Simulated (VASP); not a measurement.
A run of VASP 6.6.1 is set up as follows.

The input INCAR:

```
PREC     = Accurate       # precision mode
ENCUT    = 520            # plane-wave cutoff, eV
EDIFF    = 1E-7           # SCF threshold, eV
ISMEAR   = 0              # smearing method
SIGMA    = 0.1            # smearing width, eV
LREAL    = F              # projectors in reciprocal space
LASPH    = T              # aspherical terms in the spheres
NELM     = 100            # most SCF steps
ALGO     = Normal         # electronic algorithm
ISIF     = 2              # what is computed and relaxed
LWAVE    = F              # write WAVECAR
LCHARG   = F              # write CHGCAR
GGA      = PE             # functional
NBANDS   = 32             # bands
```

The input KPOINTS:

```
Automatic mesh
0
Gamma
  6 6 4
```

POSCAR

```
Nb3Si2
1.0
    3.9802759394      0.0000000000      0.0000000000
   -1.9901379697      3.4470200776      0.0000000000
    0.0000000000      0.0000000000      6.5414991349
Nb Si
3 2
Direct
    0.0000000000      0.0000000000      0.0000000000
    0.3333333333      0.6666666667      0.6337707626
    0.6666666667      0.3333333333      0.3662292374
    0.3333333333      0.6666666667      0.2043217420
    0.6666666667      0.3333333333      0.7956782580
```

Potentials or basis: VASP PAW PBE potentials, release 64 (Nb_sv, Si).

Run with:

```sh
$ cat potpaw_PBE.64/Nb_sv/POTCAR potpaw_PBE.64/Si/POTCAR > POTCAR
$ mpirun -np 1 vasp_std > vasp.out
```

Question: Predict the pressure.

Answer: -0.3 GPa.

Forces in eV/Å, atoms in the order of the input:
```
Nb   0.000  0.000  0.000
Nb   0.000  0.000  0.002
Nb   0.000  0.000 -0.002
Si   0.000  0.000 -0.002
Si   0.000  0.000  0.002
```

Cost: the PBE single point behind this (5 atoms in its input) took 39 s (wall time) on one MPI rank of Intel Xeon 6975P-C (Granite Rapids). The host was shared with other jobs, which can slow a run.
